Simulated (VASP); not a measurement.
# La (P6_3/mmc) in VASP: relaxation of the atoms with PBE

Aim: the relaxation of the atoms of La with PBE.

Everything below comes from runs of VASP 6.6.1. Logs are shortened: lines on timing, memory, paths and dates and some standing lists are left out, and cuts for length are marked.

## 1. The cell of the first run

It takes space group P6_3/mmc (No. 194, hexagonal). Conventional cell: a = 3.750 Å, b = 3.750 Å, c = 6.070 Å, α = 90.00°, β = 90.00°, γ = 120.00°. Within 4.9 Å of La (site symmetry -6m2) lie 12 La at 3.73 to 3.75 Å.

## 2. Relaxation of the atoms, PBE

File INCAR:

```
PREC     = Accurate       # precision mode
ENCUT    = 520            # plane-wave cutoff, eV
EDIFF    = 1E-7           # SCF threshold, eV
ISMEAR   = -1             # smearing method
SIGMA    = 0.05           # smearing width, eV
LREAL    = F              # projectors in reciprocal space
LASPH    = T              # aspherical terms in the spheres
NELM     = 100            # most SCF steps
ALGO     = Normal         # electronic algorithm
ISIF     = 2              # what is computed and relaxed
LWAVE    = F              # write WAVECAR
LCHARG   = F              # write CHGCAR
GGA      = PE             # functional
IBRION   = 2              # ionic algorithm
NSW      = 80             # ionic steps
EDIFFG   = -0.02          # ionic threshold
```

File KPOINTS:

```
Automatic mesh
0
Gamma
  10 10 6
```

File POSCAR:

```
La
1.0
    3.7500000000      0.0000000000      0.0000000000
   -1.8750000000      3.2475952642      0.0000000000
    0.0000000000      0.0000000000      6.0700000000
La
2
Direct
    0.3333333333      0.6666666667      0.2500000000
    0.6666666667      0.3333333333      0.7500000000
```

Potentials or basis: VASP PAW PBE potentials, release 64 (La).

The run is started by

```bash
$ cat potpaw_PBE.64/La/POTCAR > POTCAR
$ mpirun -np 1 vasp_std > vasp.out
```

OUTCAR:

```text
PREC = Accurate
   ENCUT = 520
   EDIFF = 1E-7
   ISMEAR = -1
   LREAL = F
   LASPH = T
   NELM = 100
   ISIF = 2
   GGA = PE
   IBRION = 2
   NSW = 80
   EDIFFG = -0.02

 ion  position               nearest neighbor table
   1  0.333  0.667  0.250-
   2  0.667  0.333  0.750-

  LATTYP: Found a hexagonal cell.
 ALAT       =     3.7500000000
 C/A-ratio  =     1.6186666667

  Lattice vectors:

 A1 = (   3.7500000000,   0.0000000000,   0.0000000000)
 A2 = (  -1.8750000000,   3.2475952642,   0.0000000000)
 A3 = (   0.0000000000,   0.0000000000,   6.0700000000)

Analysis of symmetry for initial positions (statically):
=====================================================================
 Subroutine PRICEL returns:
 Original cell was already a primitive cell.

 Routine SETGRP: Setting up the symmetry group for a
 hexagonal supercell.

 Subroutine GETGRP returns: Found 24 space group operations
 (whereof 12 operations were pure point group operations)
 out of a pool of 24 trial point group operations.

The static configuration has the point symmetry D_3d.
 The point group associated with its full space group is D_6h.

Analysis of symmetry for dynamics (positions and initial velocities):
=====================================================================
 Subroutine PRICEL returns:
 Original cell was already a primitive cell.

 Routine SETGRP: Setting up the symmetry group for a
 hexagonal supercell.

 Subroutine GETGRP returns: Found 24 space group operations
 (whereof 12 operations were pure point group operations)
 out of a pool of 24 trial point group operations.

The dynamic configuration has the point symmetry D_3d.
 The point group associated with its full space group is D_6h.

 Subroutine INISYM returns: Found 24 space group operations
 (whereof 12 operations are pure point group operations),
 and found     1 'primitive' translations

----------------------------------------------------------------------------------------

                                     Primitive cell

  volume of cell :      73.9234

  direct lattice vectors                    reciprocal lattice vectors
     3.750000000  0.000000000  0.000000000     0.266666667  0.153960072  0.000000000
    -1.875000000  3.247595264  0.000000000     0.000000000  0.307920144  0.000000000
     0.000000000  0.000000000  6.070000000     0.000000000  0.000000000  0.164744646

  length of vectors
     3.750000000  3.750000000  6.070000000     0.307920144  0.307920144  0.164744646

  position of ions in fractional coordinates (direct lattice)
     0.333333333  0.666666667  0.250000000
     0.666666667  0.333333333  0.750000000

  ion indices of the primitive-cell ions
   primitive index   ion index
                 1           1
                 2           2

----------------------------------------------------------------------------------------

 KPOINTS: Automatic mesh

Automatic generation of k-mesh.
 Grid dimensions read from file:
 generate k-points for:   10   10    6

 Generating k-lattice:

  Cartesian coordinates                     Fractional coordinates (reciprocal lattice)
     0.026666667  0.015396007  0.000000000     0.100000000  0.000000000  0.000000000
     0.000000000  0.030792014  0.000000000     0.000000000  0.100000000  0.000000000
     0.000000000  0.000000000  0.027457441     0.000000000  0.000000000  0.166666667

  Length of vectors
     0.030792014  0.030792014  0.027457441

  Shift w.r.t. Gamma in fractional coordinates (k-lattice)
     0.000000000  0.000000000  0.000000000

 Subroutine IBZKPT returns following result:
 ===========================================

 Found     56 irreducible k-points:

 Following reciprocal coordinates:
            Coordinates               Weight
  0.000000  0.000000  0.000000      1.000000
  0.100000  0.000000  0.000000      6.000000
  0.200000  0.000000  0.000000      6.000000
  0.300000 -0.000000  0.000000      6.000000
  0.400000 -0.000000  0.000000      6.000000
  0.500000  0.000000  0.000000      3.000000
[... 16 lines left out ...]
  0.300000  0.100000  0.166667     24.000000
  0.400000  0.100000  0.166667     24.000000
 [... further k-points ...]
   k-points           NKPTS =     56   k-points in BZ     NKDIM =     56   number of bands    NBANDS=     15
   number of dos      NEDOS =    301   number of ions     NIONS =      2
   total plane-waves  NPLWV =  37632
   dimension x,y,z NGX =    28 NGY =   28 NGZ =   48
   dimension x,y,z NGXF=    56 NGYF=   56 NGZF=   96
   ions per type =               2
   NGX,Y,Z   is equivalent  to a cutoff of  12.41, 12.41, 13.15 a.u.
   NGXF,Y,Z  is equivalent  to a cutoff of  24.83, 24.83, 26.29 a.u.
 SYSTEM =  unknown system
   PREC   = accura    normal or accurate (medium, high low for compatibility)
   ISTART =      0    job   : 0-new  1-cont  2-samecut
   ICHARG =      2    charge: 1-file 2-atom 10-const
   ISPIN  =      1    spin polarized calculation?
   LNONCOLLINEAR =      F non collinear calculations
   LSORBIT =      F    spin-orbit coupling
   LASPH  =      T    aspherical Exc in radial PAW
   ENCUT  =  520.0 eV  38.22 Ry    6.18 a.u.   6.97  6.97 11.29*2*pi/ulx,y,z
   NELM   =    100;   NELMIN=  2; NELMDL= -5     # of ELM steps
   EDIFF  = 0.1E-06   stopping-criterion for ELM
   LREAL  =      F    real-space projection
   EDIFFG = -.2E-01   stopping-criterion for IOM
   NSW    =     80    number of steps for IOM
   IBRION =      2    ionic relax: 0-MD 1-quasi-New 2-CG
   NFREE  =      1    steps in history (QN), initial steepest desc. (CG)
   ISIF   =      2    stress and relaxation
   ISYM   =      2    0-nonsym 1-usesym 2-fastsym
   POTIM  = 0.5000    time-step for ionic-motion
   TEBEG  =    0.0;   TEEND  =   0.0 temperature during run
   PSTRESS=    0.0 pullay stress
   NELECT =      22.0000    total number of electrons
   NUPDOWN=      -1.0000    fix difference up-down
   EMIN   =  10.00;   EMAX   =-10.00  energy-range for DOS
   EFERMI =   0.00;   METHOD = LEGACY
   ISMEAR =    -1;   SIGMA  =   0.05  broadening in eV -4-tet -1-fermi 0-gaus
   EFERMI_NEDOS =   21; number of points for ismear=-14 and -15
   IALGO  =     38    algorithm
   IMIX   =      4    mixing-type and parameters
     AMIX     =   0.40;   BMIX     =  1.00
     AMIX_MAG =   1.60;   BMIX_MAG =  1.00
  volume/ion in A,a.u.               =      36.96       249.43
  Fermi-wavevector in a.u.,A,eV,Ry     =   1.093004  2.065478 16.254307  1.194658
  Thomas-Fermi vector in A             =   2.229281
   LORBIT       =      0    0 simple, 1 ext, 2 COOP (PROOUT), +10 PAW based schemes
   GGA     = PE    functional components
   LHFCALC =     F    Hartree Fock is set to
   AEXX    =    0.0000 exact exchange contribution
   IVDW    =     0    specifies the selected vdW correction
   LEPSILON=     F    determine dielectric tensor
   LRPA    =     F    only Hartree local field effects (RPA)
 conjugate gradient relaxation of ions
 non-spin polarized calculation
  energy-cutoff  :      520.00
  volume of cell :       73.92
 maximum number of plane-waves:      2007
 NGX is ok and might be reduce to    28

 number of electron      21.9999997 magnetization

 Free energy of the ion-electron system (eV)
  ---------------------------------------------------
  ext. energy  EPLUGINS =         0.00000000
  ---------------------------------------------------
  free energy    TOTEN  =        -9.72845898 eV

  energy without entropy =       -9.69683485  energy(sigma->0) =       -9.71264691

 E-fermi :   7.9051     XC(G=0):  -9.5800

 val. band max:        7.9022834938   @ k =   0.2000   0.1000   0.0000
 cond. band min:       7.9277936878   @ k =   0.3000   0.3000   0.3333
 fundamental gap:      0.0255101940
 Fermi energy:         7.9050925218

 k-point     1 :       0.0000    0.0000    0.0000
  band No.  band energies     occupation
      1     -24.9476      2.00000
      2     -24.7414      2.00000
      3      -9.3363      2.00000
      4      -8.1333      2.00000
      5      -8.1333      2.00000
      6      -7.9467      2.00000
      7      -7.9467      2.00000
      8      -7.9125      2.00000
      9       4.7383      2.00000
     10       6.1533      2.00000
     11       9.0079      0.00000
     12       9.2347      0.00000
     13       9.2347      0.00000
     14       9.4622      0.00000
     15       9.5464      0.00000

 k-point     2 :       0.1000    0.0000    0.0000
  band No.  band energies     occupation
      1     -24.9313      2.00000
      2     -24.7337      2.00000
      3      -9.2941      2.00000
      4      -8.2427      2.00000
      5      -8.1673      2.00000
      6      -8.0587      2.00000
      7      -7.9606      2.00000
      8      -7.9299      2.00000
      9       5.0016      2.00000
     10       6.3930      2.00000
     11       8.5285      0.00001
     12       9.1957      0.00000
     13       9.2098      0.00000
     14       9.3385      0.00000
     15       9.3929      0.00000

 k-point     3 :       0.2000    0.0000    0.0000
  band No.  band energies     occupation
      1     -24.8872      2.00000
      2     -24.7146      2.00000
      3      -9.1747      2.00000
      4      -8.5226      2.00000
      5      -8.3346      2.00000
      6      -8.2511      2.00000
      7      -8.0009      2.00000
      8      -7.9837      2.00000
      9       5.6671      2.00000
     10       6.8518      2.00000
     11       8.1057      0.03557
     12       8.3707      0.00018
     13       8.8935      0.00000
     14       9.2200      0.00000
     15       9.4907      0.00000

 k-point     4 :       0.3000   -0.0000    0.0000
  band No.  band energies     occupation
      1     -24.8286      2.00000
      2     -24.6941      2.00000
      3      -9.0010      2.00000
      4      -8.8551      2.00000
      5      -8.6477      2.00000
      6      -8.3474      2.00000
      7      -8.0753      2.00000
      8      -8.0547      2.00000
      9       6.3350      2.00000
     10       6.7915      2.00000
     11       7.5278      1.99894
     12       8.3580      0.00023
     13       9.0341      0.00000
     14       9.1313      0.00000
     15       9.3216      0.00000
[... 307 lines left out ...]
 k-point    22 :       0.2000    0.1000    0.1667
  band No.  band energies     occupation
      1     -24.8398      2.00000
      2     -24.7107      2.00000
      3      -9.0535      2.00000
      4      -8.6599      2.00000
      5      -8.5814      2.00000
      6      -8.3050      2.00000
      7      -8.1019      2.00000
      8      -8.0478      2.00000
      9       6.2807      2.00000
     10       7.2003      2.00000
     11       7.6974      1.96907
     12       8.0040      0.24314
     13       8.6104      0.00000
     14       9.0565      0.00000
     15       9.5216      0.00000

 k-point    23 :       0.3000    0.1000    0.1667
  band No.  band energies     occupation
      1     -24.7854      2.00000
      2     -24.6927      2.00000
      3      -9.0728      2.00000
      4      -8.8814      2.00000
      5      -8.6963      2.00000
      6      -8.4164      2.00000
      7      -8.1838      2.00000
      8      -8.1191      2.00000
      9       6.5198      2.00000
     10       6.9205      2.00000
     11       7.4897      1.99951
     12       8.0910      0.04741
     13       8.8604      0.00000
     14       9.2190      0.00000
     15       9.4208      0.00000

 k-point    24 :       0.4000    0.1000    0.1667
  band No.  band energies     occupation
      1     -24.7460      2.00000
      2     -24.6869      2.00000
      3      -9.2008      2.00000
      4      -8.9961      2.00000
      5      -8.6408      2.00000
      6      -8.4647      2.00000
      7      -8.2599      2.00000
      8      -8.1764      2.00000
      9       6.3963      2.00000
     10       6.6513      2.00000
     11       7.5224      1.99905
     12       8.1575      0.01276
     13       8.8072      0.00000
     14       9.5451      0.00000
     15       9.6468      0.00000

 [... further k-points ...]

------------------------ aborting loop because EDIFF is reached ----------------------------------------

  FORCE on cell =-STRESS in cart. coord.  units (eV):
  Direction    XX          YY          ZZ          XY          YZ          ZX
  --------------------------------------------------------------------------------------
  -------------------------------------------------------------------------------------
  Total        0.2043507      0.2043507      0.2042331      0.0000000      0.0000000      0.0000000
  in kB        4.4289914      4.4289914      4.4264432      0.0000000      0.0000000      0.0000000
  external PRESSURE =       4.4281420 kB  Pullay stress =       0.0000000 kB

 VOLUME and BASIS-vectors are now :
 -----------------------------------------------------------------------------
  energy-cutoff  :      520.00
  volume of cell :       73.92
      direct lattice vectors                 reciprocal lattice vectors
     3.750000000  0.000000000  0.000000000     0.266666667  0.153960072  0.000000000
    -1.875000000  3.247595264  0.000000000     0.000000000  0.307920144  0.000000000
     0.000000000  0.000000000  6.070000000     0.000000000  0.000000000  0.164744646

 POSITION                                       TOTAL-FORCE (eV/Angst)
 -----------------------------------------------------------------------------------
     -0.00000      2.16506      1.51750        -0.000000     -0.000000      0.000000
      1.87500      1.08253      4.55250         0.000000      0.000000      0.000000
 -----------------------------------------------------------------------------------
    total drift:                                0.000000     -0.000000      0.000000

  FREE ENERGIE OF THE ION-ELECTRON SYSTEM (eV)
  ---------------------------------------------------
  free  energy   TOTEN  =        -9.7284589756 eV

  energy  without entropy=       -9.6968348531  energy(sigma->0) =       -9.71264691

 reached required accuracy - stopping structural energy minimisation
```

Run time: 2.2 min. Hardware: 1 thread of Intel Xeon 8481C, shared host; peak memory 0.23 GiB.

Results:

| Item | Value |
| --- | --- |
| Free energy | -9.7285 eV |
| Pressure after relaxing | 0.4 GPa |
| Band gap on the k mesh | zero (bands 11 and 12 overlap by 1.49 eV) |

Final structure:
```yaml
crystal:
  lattice:
    - [3.75000, 0.00000, 0.00000]
    - [-1.87500, 3.24760, 0.00000]
    - [0.00000, 0.00000, 6.07000]
  atoms:
    - { symbol: La, position: [0.33333, 0.66667, 0.25000] }
    - { symbol: La, position: [0.66667, 0.33333, 0.75000] }
```

Caveat: spin-orbit coupling is left out, which moves the levels of the heavy elements.

The gap in the log of VASP goes by the Fermi energy; the results here count the filled bands.